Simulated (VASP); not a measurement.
# Al2Se4I (P1) in VASP: a series of runs

Runs on Al2Se4I. Level: PBE. Tasks: single point.

Everything below comes from runs of VASP 6.6.1. Logs are shortened: lines on timing, memory, paths and dates and some standing lists are left out, and cuts for length are marked.

## Step 1: The cell of the first run

The typed cell holds 7 atoms: a = 5.953 Å, b = 5.953 Å, c = 7.006 Å, α = 64.86°, β = 64.86°, γ = 90.00°.

## Step 2: Single point, PBE

INCAR

```
PREC = Accurate ; ENCUT = 400
EDIFF = 1E-6 ; ISMEAR = -1
SIGMA = 0.05 ; LREAL = False
LASPH = True ; NELM = 120
ALGO = Normal ; ISIF = 2
LWAVE = False ; LCHARG = False
GGA = PE ; NBANDS = 28
GGA_COMPAT = False
```

KPOINTS

```
regular mesh
0
Gamma
  3 3 3
```

POSCAR

```
Al2Se4I
1.0
    0.0000000000      5.9531080000      0.0000000000
    5.9531080000      0.0000000000      0.0000000000
    2.9765540000      2.9765540000     -5.6005940000
Al I Se
2 1 4
Direct
    0.7507521803      0.2832941735      0.4918510429
    0.4753054891      0.4763145418      0.0139262014
   -0.0009471278     -0.0333656561      0.0031876976
    0.4324198667      0.4514242255      0.7107651438
    0.5722174834      0.1688187881      0.2808655653
    0.8429044760      0.8550001746      0.7207635476
    0.1621603865      0.5750919174      0.2805091746
```

Potentials or basis: VASP PAW PBE potentials, release 64 (Al, I, Se).

Launch:

```
$ cat potpaw_PBE.64/Al/POTCAR potpaw_PBE.64/I/POTCAR potpaw_PBE.64/Se/POTCAR > POTCAR
$ mpirun -np 1 vasp_std > vasp.out
```

OUTCAR:

```text
PREC = Accurate
   ENCUT = 400
   EDIFF = 1E-6
   ISMEAR = -1
   LREAL = False
   LASPH = True
   NELM = 120
   ISIF = 2
   GGA = PE

 ion  position               nearest neighbor table
   1  0.751  0.283  0.492-   4 2.40   7 2.44   5 2.44   6 2.58
   2  0.475  0.476  0.014-   5 2.28   7 2.30   4 2.31   6 2.52
   3  0.999  0.967  0.003-   6 2.81   7 2.81   5 3.08   4 3.11
   4  0.432  0.451  0.711-   2 2.31   1 2.40   3 3.11
   5  0.572  0.169  0.281-   2 2.28   1 2.44   3 3.08
   6  0.843  0.855  0.721-   2 2.52   1 2.58   3 2.81
   7  0.162  0.575  0.281-   2 2.30   1 2.44   3 2.81

  LATTYP: Found a body centered tetragonal cell.
 ALAT       =     5.9531080000
 C/A-ratio  =     1.8815697615

  Lattice vectors:

 A1 = (  -2.9765540000,   2.9765540000,   5.6005940000)
 A2 = (   2.9765540000,  -2.9765540000,   5.6005940000)
 A3 = (   2.9765540000,   2.9765540000,  -5.6005940000)

Analysis of symmetry for initial positions (statically):
=====================================================================
 Subroutine PRICEL returns:
 Original cell was already a primitive cell.

 Routine SETGRP: Setting up the symmetry group for a
 body centered tetragonal supercell.

 Subroutine GETGRP returns: Found  1 space group operations
 (whereof  1 operations were pure point group operations)
 out of a pool of 16 trial point group operations.

The static configuration has the point symmetry C_1 .

Analysis of symmetry for dynamics (positions and initial velocities):
=====================================================================
 Subroutine PRICEL returns:
 Original cell was already a primitive cell.

 Routine SETGRP: Setting up the symmetry group for a
 body centered tetragonal supercell.

 Subroutine GETGRP returns: Found  1 space group operations
 (whereof  1 operations were pure point group operations)
 out of a pool of 16 trial point group operations.

The dynamic configuration has the point symmetry C_1 .

 Subroutine INISYM returns: Found  1 space group operations
 (whereof  1 operations are pure point group operations),
 and found     1 'primitive' translations

----------------------------------------------------------------------------------------

                                     Primitive cell
[... 89 lines left out ...]
   NELM   =    120;   NELMIN=  2; NELMDL= -5     # of ELM steps
   EDIFF  = 0.1E-05   stopping-criterion for ELM
   LREAL  =      F    real-space projection
   EDIFFG = 0.1E-04   stopping-criterion for IOM
   NSW    =      0    number of steps for IOM
   IBRION =     -1    ionic relax: 0-MD 1-quasi-New 2-CG
   NFREE  =      0    steps in history (QN), initial steepest desc. (CG)
   ISIF   =      2    stress and relaxation
   ISYM   =      2    0-nonsym 1-usesym 2-fastsym
   POTIM  = 0.5000    time-step for ionic-motion
   TEBEG  =    0.0;   TEEND  =   0.0 temperature during run
   PSTRESS=    0.0 pullay stress
   NELECT =      37.0000    total number of electrons
   NUPDOWN=      -1.0000    fix difference up-down
   EMIN   =  10.00;   EMAX   =-10.00  energy-range for DOS
   EFERMI =   0.00;   METHOD = LEGACY
   ISMEAR =    -1;   SIGMA  =   0.05  broadening in eV -4-tet -1-fermi 0-gaus
   EFERMI_NEDOS =   21; number of points for ismear=-14 and -15
   IALGO  =     38    algorithm
   IMIX   =      4    mixing-type and parameters
     AMIX     =   0.40;   BMIX     =  1.00
     AMIX_MAG =   1.60;   BMIX_MAG =  1.00
  volume/ion in A,a.u.               =      28.35       191.35
  Fermi-wavevector in a.u.,A,eV,Ry     =   0.935194  1.767260 11.899480  0.874587
  Thomas-Fermi vector in A             =   2.062076
   LORBIT       =      0    0 simple, 1 ext, 2 COOP (PROOUT), +10 PAW based schemes
   GGA     = PE    functional components
   LHFCALC =     F    Hartree Fock is set to
   AEXX    =    0.0000 exact exchange contribution
   IVDW    =     0    specifies the selected vdW correction
   LEPSILON=     F    determine dielectric tensor
   LRPA    =     F    only Hartree local field effects (RPA)
 non-spin polarized calculation
  energy-cutoff  :      400.00
  volume of cell :      198.48
 maximum number of plane-waves:      3615
   NGX = 19   NGY = 19   NGZ = 23

 number of electron      37.0000001 magnetization

 Free energy of the ion-electron system (eV)
  ---------------------------------------------------
  ext. energy  EPLUGINS =         0.00000000
  ---------------------------------------------------
  free energy    TOTEN  =       -25.01836352 eV

  energy without entropy =      -24.98555893  energy(sigma->0) =      -25.00196122

 E-fermi :   3.3571     XC(G=0):  -8.5025

 val. band max:        3.3162250397   @ k =  -0.3333   0.3333  -0.3333
 cond. band min:       3.3849476736   @ k =  -0.3333   0.3333   0.0000
 fundamental gap:      0.0687226339
 Fermi energy:         3.3570718439

 k-point     1 :       0.0000    0.0000    0.0000
  band No.  band energies     occupation
      1     -11.2427      2.00000
      2      -9.7258      2.00000
      3      -9.5027      2.00000
      4      -9.3233      2.00000
      5      -9.0888      2.00000
      6      -3.4429      2.00000
[... 423 lines left out ...]
     27       8.6724      0.00000
     28       9.0625      0.00000

------------------------ aborting loop because EDIFF is reached ----------------------------------------

  FORCE on cell =-STRESS in cart. coord.  units (eV):
  Direction    XX          YY          ZZ          XY          YZ          ZX
  --------------------------------------------------------------------------------------
  -------------------------------------------------------------------------------------
  Total        4.1932231      4.7238352      3.4846336     -1.5570038     -0.1653765     -0.7777268
  in kB       33.8483059     38.1314841     28.1284688    -12.5683608     -1.3349435     -6.2779233
  external PRESSURE =      33.3694196 kB  Pullay stress =       0.0000000 kB

 VOLUME and BASIS-vectors are now :
 -----------------------------------------------------------------------------
  energy-cutoff  :      400.00
  volume of cell :      198.48
      direct lattice vectors                 reciprocal lattice vectors
     0.000000000  5.953108000  0.000000000     0.000000000  0.167979482  0.089276245
     5.953108000  0.000000000  0.000000000     0.167979482  0.000000000  0.089276245
     2.976554000  2.976554000 -5.600594000     0.000000000  0.000000000 -0.178552489

 POSITION                                       TOTAL-FORCE (eV/Angst)
 -----------------------------------------------------------------------------------
      3.15050      5.93333     -2.75466        -0.512628     -0.020973     -0.290207
      2.87700      2.87100     -0.07800         0.587091      0.661917      1.094570
      5.76397      5.95696     -0.01785        -0.884105     -0.416223      0.167934
      4.80301      4.68987     -3.98071         0.284887      0.216330      0.669347
      1.84101      4.24248     -1.57301         0.051738      0.337011     -0.958867
      7.23530      7.16329     -4.03670         0.210412     -0.817291      0.322779
      4.25853      1.80031     -1.57102         0.262604      0.039228     -1.005556
 -----------------------------------------------------------------------------------
    total drift:                                0.000130     -0.000367      0.000039

  FREE ENERGIE OF THE ION-ELECTRON SYSTEM (eV)
  ---------------------------------------------------
  free  energy   TOTEN  =       -25.0183635188 eV

  energy  without entropy=      -24.9855589308  energy(sigma->0) =      -25.00196122
```

Wall time 1.8 min (1 thread of Intel Xeon 8481C, shared host); peak memory 0.28 GiB.

Results:

* Free energy: -25.0184 eV
* Pressure: 3.3 GPa
* Largest force: 1.407 eV/Å
* Band gap on the k mesh: zero (an odd number of electrons rules out a gap without spin polarisation)

Forces on the atoms (eV/Å):
```
Al  -0.513 -0.021 -0.290
Al   0.587  0.662  1.095
I   -0.884 -0.416  0.168
Se   0.285  0.216  0.669
Se   0.052  0.337 -0.959
Se   0.210 -0.817  0.323
Se   0.263  0.039 -1.006
```

Caveat: the k points lie up to 0.40 Å⁻¹ apart, too coarse for converged energies and pressures of a metal; spin-orbit coupling is left out, which moves the levels of the heavy elements; an odd number of electrons without spin polarisation forces a metal; a magnetic or distorted state may lie lower.

## Step 3: Single point, PBE

INCAR

```
SYSTEM = Al2Se4I
PREC = Accurate
ENCUT = 400
EDIFF = 1E-6
ISMEAR = -1
SIGMA = 0.05
LREAL = .False.
LASPH = .True.
NELM = 120
ALGO = Normal
ISIF = 2
LWAVE = .False.
LCHARG = .True.
GGA = PE
LELF = .True.
LVHAR = .True.
NBANDS = 28
GGA_COMPAT = .False.
```

KPOINTS

```
Automatic mesh
0
Gamma
  3 3 3
  0 0 0
```

POSCAR

```
Al2Se4I
1.0
    0.0000000000      5.9531080000      0.0000000000
    5.9531080000      0.0000000000      0.0000000000
    2.9765540000      2.9765540000     -5.6005940000
Al I Se
2 1 4
Direct
    0.7562655512      0.2728928322      0.4928314747
    0.4763554401      0.4836546526      0.0007013542
    0.0011249533     -0.0091842835      0.0012114786
    0.4064714539      0.4202731521      0.7259940642
    0.5864029556      0.1358119366      0.2747656766
    0.8692639178      0.8613304148      0.7249443541
    0.1419919868      0.5951063936      0.2745585558
```

Potentials or basis: VASP PAW PBE potentials, release 64 (Al, I, Se).

Launch:

```
$ cat potpaw_PBE.64/Al/POTCAR potpaw_PBE.64/I/POTCAR potpaw_PBE.64/Se/POTCAR > POTCAR
$ mpirun -np 1 vasp_std > vasp.out
```

It took 70 s on 1 thread of Intel Xeon (Emerald Rapids), shared host; peak memory 0.28 GiB.

It converged, with:

| Quantity | Value |
| --- | --- |
| Free energy | -24.1027 eV |
| Pressure | 3.2 GPa |
| Largest force | 1.887 eV/Å |
| Band gap on the k mesh | zero (an odd number of electrons rules out a gap without spin polarisation) |

Forces on the atoms (eV/Å):
```
Al  -0.674 -0.265 -0.286
Al   0.719  1.214 -0.322
I   -0.644 -0.525  0.019
Se   0.661  0.887  1.264
Se   1.622 -0.785 -0.562
Se  -0.596 -1.707  0.441
Se  -1.087  1.179 -0.554
```

Stress tensor (GPa, compression positive):
```
 4.06  0.29 -0.24
 0.29  4.01  0.14
-0.24  0.14  1.57
```

Levels at points of the mesh, in eV from the Fermi level:
```
           k point  band 14  band 15  band 16  band 17  band 18  band 19  band 20  band 21  band 22  band 23
(0.00, 0.00, 0.00)    -2.40    -2.25    -1.88    -1.87    -0.94     0.41     0.44     1.25     2.67     3.15
```

Caveat: the k points lie up to 0.40 Å⁻¹ apart, too coarse for converged energies and pressures of a metal; spin-orbit coupling is left out, which moves the levels of the heavy elements; an odd number of electrons without spin polarisation forces a metal; a magnetic or distorted state may lie lower.

## Step 4: Single point, PBE

INCAR

```
SYSTEM = Al2Se4I
PREC     = Accurate       ! precision mode
ENCUT    = 400            ! plane-wave cutoff, eV
EDIFF    = 1E-6           ! SCF threshold, eV
ISMEAR   = -1             ! smearing method
SIGMA    = 0.05           ! smearing width, eV
LREAL    = .False.        ! projectors in reciprocal space
LASPH    = .True.         ! aspherical terms in the spheres
NELM     = 120            ! most SCF steps
ALGO     = Normal         ! electronic algorithm
ISIF     = 2              ! what is computed and relaxed
LWAVE    = .False.        ! write WAVECAR
LCHARG   = .True.         ! write CHGCAR
GGA      = PE             ! functional
LELF     = .True.         ! ELF
LVHAR    = .True.       
NBANDS   = 28             ! bands
GGA_COMPAT= .False.
```

KPOINTS

```
regular mesh
0
Gamma
  3 3 3
  0 0 0
```

POSCAR

```
Al2Se4I
1.0
    0.0000000000      5.9531080000      0.0000000000
    5.9531080000      0.0000000000      0.0000000000
    2.9765540000      2.9765540000     -5.6005940000
Al I Se
2 1 4
Direct
    0.7571689516      0.2852406748      0.4895689636
    0.4661153069      0.4743778817      0.0057684953
    0.0008845272     -0.0200736009      0.0023477867
    0.4171035255      0.4335792891      0.7219098546
    0.5808385751      0.1505534198      0.2763165836
    0.8588681077      0.8580147719      0.7236869875
    0.1508963092      0.5868242312      0.2759066270
```

Potentials or basis: VASP PAW PBE potentials, release 64 (Al, I, Se).

Launch:

```
$ cat potpaw_PBE.64/Al/POTCAR potpaw_PBE.64/I/POTCAR potpaw_PBE.64/Se/POTCAR > POTCAR
$ mpirun -np 1 vasp_std > vasp.out
```

OUTCAR:

```text
SYSTEM = Al2Se4I
   PREC = Accurate
   ENCUT = 400
   EDIFF = 1E-6
   ISMEAR = -1
   LREAL = .False.
   LASPH = .True.
   NELM = 120
   ISIF = 2
   GGA = PE

 ion  position               nearest neighbor table
   1  0.757  0.285  0.490-   7 2.39   4 2.44   5 2.52   6 2.61
   2  0.466  0.474  0.006-   4 2.24   7 2.37   5 2.40   6 2.61
   3  0.001  0.980  0.002-   7 2.76   6 2.77   5 2.92   4 2.94
   4  0.417  0.434  0.722-   2 2.24   1 2.44   3 2.94
   5  0.581  0.151  0.276-   2 2.40   1 2.52   3 2.92
   6  0.859  0.858  0.724-   1 2.61   2 2.61   3 2.77
   7  0.151  0.587  0.276-   2 2.37   1 2.39   3 2.76

  LATTYP: Found a body centered tetragonal cell.
 ALAT       =     5.9531080000
 C/A-ratio  =     1.8815697615

  Lattice vectors:

 A1 = (  -2.9765540000,   2.9765540000,   5.6005940000)
 A2 = (   2.9765540000,  -2.9765540000,   5.6005940000)
 A3 = (   2.9765540000,   2.9765540000,  -5.6005940000)

Analysis of symmetry for initial positions (statically):
=====================================================================
 Subroutine PRICEL returns:
 Original cell was already a primitive cell.

[... 172 lines left out ...]
 Fermi energy:         3.5333854453

 k-point     1 :       0.0000    0.0000    0.0000
  band No.  band energies     occupation
      1     -11.3779      2.00000
      2      -9.7265      2.00000
      3      -9.5264      2.00000
      4      -9.2034      2.00000
      5      -8.9888      2.00000
      6      -3.2193      2.00000
[... 423 lines left out ...]
     27       8.6833      0.00000
     28       8.8904      0.00000

------------------------ aborting loop because EDIFF is reached ----------------------------------------

  FORCE on cell =-STRESS in cart. coord.  units (eV):
  Direction    XX          YY          ZZ          XY          YZ          ZX
  --------------------------------------------------------------------------------------
  -------------------------------------------------------------------------------------
  Total        4.6986042      5.0114791      2.9061077      0.0372027     -0.0489829     -0.9137140
  in kB       37.9278155     40.4533876     23.4585235      0.3003055     -0.3953970     -7.3756318
  external PRESSURE =      33.9465755 kB  Pullay stress =       0.0000000 kB

 VOLUME and BASIS-vectors are now :
 -----------------------------------------------------------------------------
  energy-cutoff  :      400.00
  volume of cell :      198.48
      direct lattice vectors                 reciprocal lattice vectors
     0.000000000  5.953108000  0.000000000     0.000000000  0.167979482  0.089276245
     5.953108000  0.000000000  0.000000000     0.167979482  0.000000000  0.089276245
     2.976554000  2.976554000 -5.600594000     0.000000000  0.000000000 -0.178552489

 POSITION                                       TOTAL-FORCE (eV/Angst)
 -----------------------------------------------------------------------------------
      3.15530      5.96474     -2.74188        -0.909502     -0.380325     -0.409094
      2.84119      2.79201     -0.03231         1.019887      1.692887     -0.369899
      5.84060      0.01225     -0.01315        -0.921421     -0.629794      0.094560
      4.72995      4.63187     -4.04312         0.149647      0.163616      1.560686
      1.71873      4.28027     -1.54754         1.133977     -0.363666     -0.578136
      7.26195      7.26703     -4.05308        -0.092813     -1.401697      0.329439
      4.31468      1.71955     -1.54524        -0.379775      0.918979     -0.627555
 -----------------------------------------------------------------------------------
    total drift:                                0.000053     -0.000131      0.000008

  FREE ENERGIE OF THE ION-ELECTRON SYSTEM (eV)
  ---------------------------------------------------
  free  energy   TOTEN  =       -24.4492268233 eV

  energy  without entropy=      -24.4075000524  energy(sigma->0) =      -24.42836344
```

Run time: 63 s. Hardware: 1 thread of Intel Xeon 8481C, shared host; peak memory 0.28 GiB.

What came out:

| Quantity | Value |
| --- | --- |
| Free energy | -24.4492 eV |
| Pressure | 3.4 GPa |
| Largest force | 2.011 eV/Å |
| Band gap on the k mesh | zero (an odd number of electrons rules out a gap without spin polarisation) |

Forces in eV/Å, atoms in the order of the input:
```
Al  -0.910 -0.380 -0.409
Al   1.020  1.693 -0.370
I   -0.921 -0.630  0.095
Se   0.150  0.164  1.561
Se   1.134 -0.364 -0.578
Se  -0.093 -1.402  0.329
Se  -0.380  0.919 -0.628
```

Stress tensor (GPa, compression positive):
```
 3.79  0.03 -0.74
 0.03  4.05 -0.04
-0.74 -0.04  2.35
```

Levels at points of the mesh, in eV from the Fermi level:
| k point | band 14 | band 15 | band 16 | band 17 | band 18 | band 19 | band 20 | band 21 | band 22 | band 23 |
| --- | --- | --- | --- | --- | --- | --- | --- | --- | --- | --- |
| (0.00, 0.00, 0.00) | -2.46 | -2.26 | -1.77 | -1.69 | -0.97 | 0.42 | 0.50 | 1.37 | 2.76 | 3.65 |

Caveat: the k points lie up to 0.40 Å⁻¹ apart, too coarse for converged energies and pressures of a metal; spin-orbit coupling is left out, which moves the levels of the heavy elements; an odd number of electrons without spin polarisation forces a metal; a magnetic or distorted state may lie lower.

## Step 5: Summary

```csv
cell,gap on the mesh (eV),pressure (GPa),largest force (eV/Å)
"as given, atomic positions A",none,3.3,1.41
"as given, atomic positions B",none,3.2,1.89
"as given, atomic positions C",none,3.4,2.01
```

Alike in all rows: task single point; level PBE; potentials or basis VASP PAW PBE potentials, release 64 (Al, I, Se); no spin polarisation; k mesh 3 × 3 × 3; cutoff (eV) 400; smearing fermi-dirac 0.05 eV.

Caveats: all runs use coarse meshes; spin-orbit coupling is left out, which moves the levels of the heavy elements; an odd number of electrons without spin polarisation forces a metal; a magnetic or distorted state may lie lower.

Total energies depend on the potentials used, so only differences within one code and one set of settings carry meaning.

The gap in the log of VASP goes by the Fermi energy; the results here count the filled bands.